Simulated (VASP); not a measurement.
Runs of VASP 6.6.1 on TiC. The structure is that of space group Fm-3m (No. 225), or close to it. The cells are those of the table. 

| cell | gap on the mesh (eV) | pressure (GPa) |
| --- | --- | --- |
| a = 3.062, b = 3.062, c = 2.969 Å, angles 61.0, 61.0, 58.0°, 2 atoms | none | 11.6 |
| a = 3.037, b = 3.037, c = 3.060 Å, angles 59.8, 59.8, 60.5°, 2 atoms | none | (a) |
| a = 3.037, b = 3.037, c = 3.014 Å, angles 60.3, 60.3, 59.5°, 2 atoms | none | (b) |
| a = 3.015, b = 3.015, c = 3.060 Å, angles 59.5, 59.5, 61.0°, 2 atoms | none | 9.9 |
| a = 3.061, b = 3.061, c = 3.014 Å, angles 60.5, 60.5, 59.0°, 2 atoms | none | 5.6 |

Alike in all rows: task single point; level r2SCAN; potentials or basis VASP PAW PBE potentials, release 64 (Ti_sv, C); no spin polarisation; k mesh 18 × 18 × 18; cutoff (eV) 520; smearing gaussian 0.15 eV.

Question: Estimate the missing entries.

Answer: (a) 5.2; (b) 9.5.

Caveats: the PAW data sets were made with another functional, which shifts forces and pressure a little; the stress differs along the axes, from -6 to 20 GPa (at least some runs); the stress differs along the axes, from 3 to 10 GPa (at least some runs); the stress differs along the axes, from 5 to 12 GPa (at least some runs); the stress differs along the axes, from 5 to 20 GPa (at least some runs); the stress differs along the axes, from -3 to 10 GPa (at least some runs).

A gap of «none» marks levels without a gap at the run's occupations.

Run times: 5 timed runs behind this (r2SCAN single point; inputs of 2 atoms) took 3.2 to 3.6 min of wall time each (median 3.4 min), on one MPI rank of Intel Xeon 6975P-C (Granite Rapids). Launch command: `mpirun -np 1 vasp_std > vasp.out`. The hosts were shared with other jobs.
